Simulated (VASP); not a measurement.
# GaN (P1) in VASP: a series of runs

The runs below take GaN through single point, with r2SCAN.

Program: VASP 6.6.1. These are calculated values, not measurements. Logs are shortened: lines on timing, memory, paths and dates and some standing lists are left out, and cuts for length are marked.

## 1. The cell of the first run

The typed cell holds 8 atoms: a = 3.183 Å, b = 3.183 Å, c = 10.445 Å, α = 86.51°, β = 83.00°, γ = 60.00°.

## 2. Single point, r2SCAN

The input, POSCAR:

```
GaN
1.0
   -3.1830984305      0.0000000000      0.0000000000
   -1.5915492152     -2.7566441035      0.0000000000
   -1.2732393722      0.0000000000     10.3671924820
Ga N
4 4
Direct
    0.2710113124      0.3333333333      0.1558050524
    0.0710113124      0.3333333333      0.6558050524
    0.3043446457      0.6666666667      0.9058050524
    0.5043446457      0.6666666667      0.4058050524
   -0.0043446457      0.3333333333      0.8441949476
    0.1956553543      0.3333333333      0.3441949476
    0.6289886876      0.6666666667      0.0941949476
    0.4289886876      0.6666666667      0.5941949476
```

The input, INCAR.step1:

```
ALGO = Normal ; EDIFF = 1E-4
ENCUT = 520 ; GGA = PE
ISMEAR = 0 ; LASPH = True
LCHARG = False ; LREAL = False
LWAVE = True ; NBANDS = 46
NELM = 60 ; PREC = Accurate
SIGMA = 0.05
```

The input, INCAR.step2:

```
ALGO = Normal ; EDIFF = 1E-7
ENCUT = 520 ; ISIF = 2
ISMEAR = 0 ; ISTART = 1
LASPH = True ; LCHARG = False
LMIXTAU = True ; LREAL = False
LWAVE = False ; METAGGA = R2SCAN
NBANDS = 46 ; NELM = 60
PREC = Accurate ; SIGMA = 0.05
```

The input, KPOINTS:

```
k-points
0
Gamma
  10 10 3
```

Potentials or basis: VASP PAW PBE potentials, release 64 (Ga_d, N).

Launch:

```sh
$ cat potpaw_PBE.64/Ga_d/POTCAR potpaw_PBE.64/N/POTCAR > POTCAR
$ cp INCAR.step1 INCAR
$ mpirun -np 1 vasp_std > vasp.out
$ cp INCAR.step2 INCAR
$ mpirun -np 1 vasp_std > vasp.out
```

OUTCAR:

```text
EDIFF = 1E-7
   ENCUT = 520
   ISIF = 2
   ISMEAR = 0
   ISTART = 1
   LASPH = True
   LREAL = False
   METAGGA = R2SCAN
   NELM = 60
   PREC = Accurate

 ion  position               nearest neighbor table
   1  0.271  0.333  0.156-   7 1.95   7 1.95   7 1.95   6 1.95   3 2.77
   2  0.071  0.333  0.656-   8 1.95   8 1.95   8 1.95   5 1.95
   3  0.304  0.667  0.906-   5 1.95   5 1.95   5 1.95   7 2.33   1 2.77
   4  0.504  0.667  0.406-   6 1.95   6 1.95   6 1.95   8 1.95
   5  0.996  0.333  0.844-   3 1.95   3 1.95   3 1.95   2 1.95
   6  0.196  0.333  0.344-   4 1.95   4 1.95   4 1.95   1 1.95
   7  0.629  0.667  0.094-   1 1.95   1 1.95   1 1.95   3 2.33
   8  0.429  0.667  0.594-   2 1.95   2 1.95   2 1.95   4 1.95

  LATTYP: Found a base centered monoclinic cell.
 ALAT       =     3.1830984305
 B/A-ratio  =     1.7320508075
 C/A-ratio  =     3.2814209426
 COS(beta)  =    -0.1218984114

  Lattice vectors:

 A1 = (   1.5915492153,  -2.7566441035,   0.0000000000)
 A2 = (   1.5915492152,   2.7566441035,   0.0000000000)
 A3 = (  -1.2732393722,   0.0000000000,  10.3671924820)

Analysis of symmetry for initial positions (statically):
=====================================================================
 Subroutine PRICEL returns:
 Original cell was already a primitive cell.

 Routine SETGRP: Setting up the symmetry group for a
 base centered monoclinic supercell.

 Subroutine GETGRP returns: Found  1 space group operations
 (whereof  1 operations were pure point group operations)
 out of a pool of  4 trial point group operations.

The static configuration has the point symmetry C_1 .

Analysis of symmetry for dynamics (positions and initial velocities):
=====================================================================
 Subroutine PRICEL returns:
 Original cell was already a primitive cell.

 Routine SETGRP: Setting up the symmetry group for a
 base centered monoclinic supercell.

 Subroutine GETGRP returns: Found  1 space group operations
 (whereof  1 operations were pure point group operations)
 out of a pool of  4 trial point group operations.

The dynamic configuration has the point symmetry C_1 .

 Subroutine INISYM returns: Found  1 space group operations
 (whereof  1 operations are pure point group operations),
 and found     1 'primitive' translations

[... 104 lines left out ...]
   ENCUT  =  520.0 eV  38.22 Ry    6.18 a.u.   5.92  5.92 19.42*2*pi/ulx,y,z
   NELM   =     60;   NELMIN=  2; NELMDL=  0     # of ELM steps
   EDIFF  = 0.1E-06   stopping-criterion for ELM
   LREAL  =      F    real-space projection
   EDIFFG = 0.1E-05   stopping-criterion for IOM
   NSW    =      0    number of steps for IOM
   IBRION =     -1    ionic relax: 0-MD 1-quasi-New 2-CG
   NFREE  =      0    steps in history (QN), initial steepest desc. (CG)
   ISIF   =      2    stress and relaxation
   ISYM   =      2    0-nonsym 1-usesym 2-fastsym
   POTIM  = 0.5000    time-step for ionic-motion
   TEBEG  =    0.0;   TEEND  =   0.0 temperature during run
   PSTRESS=    0.0 pullay stress
   NELECT =      72.0000    total number of electrons
   NUPDOWN=      -1.0000    fix difference up-down
   EMIN   =  10.00;   EMAX   =-10.00  energy-range for DOS
   EFERMI =   0.00;   METHOD = LEGACY
   ISMEAR =     0;   SIGMA  =   0.05  broadening in eV -4-tet -1-fermi 0-gaus
   EFERMI_NEDOS =   21; number of points for ismear=-14 and -15
   IALGO  =     38    algorithm
   IMIX   =      4    mixing-type and parameters
     AMIX     =   0.40;   BMIX     =  1.00
     AMIX_MAG =   1.60;   BMIX_MAG =  1.00
  volume/ion in A,a.u.               =      11.37        76.74
  Fermi-wavevector in a.u.,A,eV,Ry     =   1.514334  2.861676 31.200984  2.293208
  Thomas-Fermi vector in A             =   2.624005
   LORBIT       =      0    0 simple, 1 ext, 2 COOP (PROOUT), +10 PAW based schemes
   METAGGA = R2SCAN    functional components
   LHFCALC =     F    Hartree Fock is set to
   AEXX    =    0.0000 exact exchange contribution
   IVDW    =     0    specifies the selected vdW correction
   LEPSILON=     F    determine dielectric tensor
   LRPA    =     F    only Hartree local field effects (RPA)
 non-spin polarized calculation
 Gauss-broadening in eV      SIGMA  =   0.05
  energy-cutoff  :      520.00
  volume of cell :       90.97
 maximum number of plane-waves:      2472
   NGX = 11   NGY = 11   NGZ = 39

 number of electron      71.9999984 magnetization

 Free energy of the ion-electron system (eV)
  ---------------------------------------------------
  ext. energy  EPLUGINS =         0.00000000
  ---------------------------------------------------
  free energy    TOTEN  =       -86.39987909 eV

  energy without entropy =      -86.39987909  energy(sigma->0) =      -86.39987909

 E-fermi :   5.7042     XC(G=0): -12.6977

 val. band max:        5.4382282002   @ k =   0.0000   0.0000   0.0000
 cond. band min:       7.0064712791   @ k =   0.0000   0.0000   0.0000
 fundamental gap:      1.5682430789
 Fermi energy:         5.7041863284

 k-point     1 :       0.0000    0.0000    0.0000
  band No.  band energies     occupation
      1     -11.7368      2.00000
      2     -11.1900      2.00000
      3     -10.9426      2.00000
      4     -10.4497      2.00000
      5      -9.2598      2.00000
      6      -9.2123      2.00000
[... 1165 lines left out ...]
     45      14.5025      0.00000
     46      15.6329      0.00000

 [... further k-points ...]
[... 5 lines left out ...]
  --------------------------------------------------------------------------------------
  -------------------------------------------------------------------------------------
  Total       -3.0393268      0.8159033      2.0501378     -0.3994980     -1.0439758      2.5383034
  in kB      -53.5298535     14.3700190     36.1078557     -7.0361198    -18.3869235     44.7056263
  external PRESSURE =      -1.0173262 kB  Pullay stress =       0.0000000 kB

 VOLUME and BASIS-vectors are now :
 -----------------------------------------------------------------------------
  energy-cutoff  :      520.00
  volume of cell :       90.97
      direct lattice vectors                 reciprocal lattice vectors
    -3.183098430  0.000000000  0.000000000    -0.314159308  0.181379961 -0.038583252
    -1.591549215 -2.756644104  0.000000000     0.000000000 -0.362759922  0.000000000
    -1.273239372  0.000000000 10.367192482     0.000000000  0.000000000  0.096458130

 POSITION                                       TOTAL-FORCE (eV/Angst)
 -----------------------------------------------------------------------------------
     -1.59155     -0.91888      1.61526         0.089502      0.464613      0.485982
     -1.59155     -0.91888      6.79886        -0.051377      0.073303     -0.270370
     -3.18310     -1.83776      9.39066        -0.799054     -0.310810      0.248052
     -3.18310     -1.83776      4.20706         0.008771      0.005590     -0.223612
     -4.77465     -0.91888      8.75193        -0.210813      0.487181     -0.198027
     -1.59155     -0.91888      3.56834         0.044797     -0.057350      0.257546
     -3.18310     -1.83776      0.97654         0.918696     -0.689881     -0.474903
     -3.18310     -1.83776      6.16013        -0.000522      0.027354      0.175331
 -----------------------------------------------------------------------------------
    total drift:                               -0.016277     -0.003244      0.074933

  FREE ENERGIE OF THE ION-ELECTRON SYSTEM (eV)
  ---------------------------------------------------
  free  energy   TOTEN  =       -86.3998790865 eV

  energy  without entropy=      -86.3998790865  energy(sigma->0) =      -86.39987909
```

Wall time 18 min (1 thread of Intel Xeon 6975P-C (Granite Rapids), shared host); peak memory 0.54 GiB.

Results:

```
Free energy            : -86.3999 eV
Pressure               : -0.1 GPa
Largest force          : 1.243 eV/Å
Band gap on the k mesh : 1.57 eV, direct
```

Forces in eV/Å, atoms in the order of the input:
```
Ga   0.090  0.465  0.486
Ga  -0.051  0.073 -0.270
Ga  -0.799 -0.311  0.248
Ga   0.009  0.006 -0.224
N   -0.211  0.487 -0.198
N    0.045 -0.057  0.258
N    0.919 -0.690 -0.475
N   -0.001  0.027  0.175
```

Caveat: the PAW data sets were made with another functional, which shifts forces and pressure a little.

## 3. Single point, r2SCAN

The input, POSCAR:

```
GaN
1.0
   -3.1830984305      0.0000000000      0.0000000000
   -1.5915492152     -2.7566441035      0.0000000000
   -0.9549295291      0.0000000000     10.3671924820
Ga N
4 4
Direct
    0.2865918176      0.3333333333      0.1558050524
    0.1365918176      0.3333333333      0.6558050524
    0.3949251509      0.6666666667      0.9058050524
    0.5449251509      0.6666666667      0.4058050524
    0.0800748491      0.3333333333      0.8441949476
    0.2300748491      0.3333333333      0.3441949476
    0.6384081824      0.6666666667      0.0941949476
    0.4884081824      0.6666666667      0.5941949476
```

The input, INCAR.step1:

```
PREC = Accurate
ENCUT = 520
ISMEAR = 0
SIGMA = 0.05
LREAL = False
LASPH = True
NELM = 80
NBANDS = 46
GGA = PE
ALGO = Normal
EDIFF = 1E-4
LWAVE = True
LCHARG = False
```

The input, INCAR.step2:

```
PREC = Accurate
ENCUT = 520
EDIFF = 1E-6
ISMEAR = 0
SIGMA = 0.05
LREAL = False
LASPH = True
NELM = 80
ALGO = Normal
ISIF = 2
LWAVE = False
LCHARG = False
METAGGA = R2SCAN
LMIXTAU = True
NBANDS = 46
ISTART = 1
```

The input, KPOINTS:

```
regular mesh
0
Gamma
  10 10 3
```

Potentials or basis: VASP PAW PBE potentials, release 64 (Ga_d, N).

Launch:

```sh
$ cat potpaw_PBE.64/Ga_d/POTCAR potpaw_PBE.64/N/POTCAR > POTCAR
$ cp INCAR.step1 INCAR
$ mpirun -np 1 vasp_std > vasp.out
$ cp INCAR.step2 INCAR
$ mpirun -np 1 vasp_std > vasp.out
```

It took 23 min on 1 thread of Intel Xeon 6975P-C, shared host; peak memory 0.54 GiB.

Results (log left out):

```yaml
Free_energy: -86.8204 eV
Pressure: 0.1 GPa
Largest_force: 1.444 eV/Å
Band_gap_on_the_k_mesh: 1.78 eV, direct
```

Forces on the atoms (eV/Å):
```
Ga   0.144  0.326  0.353
Ga  -0.061  0.046 -0.187
Ga  -1.089 -0.205  0.423
Ga   0.013  0.004 -0.164
N   -0.293  0.310 -0.131
N    0.058 -0.037  0.178
N    1.233 -0.461 -0.595
N   -0.005  0.016  0.122
```

Stress tensor (GPa, compression positive):
```
-3.17 -0.93  6.18
-0.93  1.36 -1.09
 6.18 -1.09  2.01
```

Levels at points of the mesh, in eV from the valence-band top:
```
           k point  band 34  band 35  band 36  band 37  band 38  band 39
(0.00, 0.00, 0.00)    -0.38    -0.24     0.00     1.78     4.17     4.48
(0.50, 0.00, 0.00)    -2.14    -1.42    -1.12     3.54     4.45     5.26
(0.50, 0.50, 0.00)    -2.14    -1.62    -1.15     3.86     4.87     5.34
(0.00, 0.50, 0.00)    -1.95    -1.77    -1.33     3.66     4.61     5.35
```

Caveat: the PAW data sets were made with another functional, which shifts forces and pressure a little. r2SCAN opens gaps a little over a GGA but as a rule still falls short of measured ones.
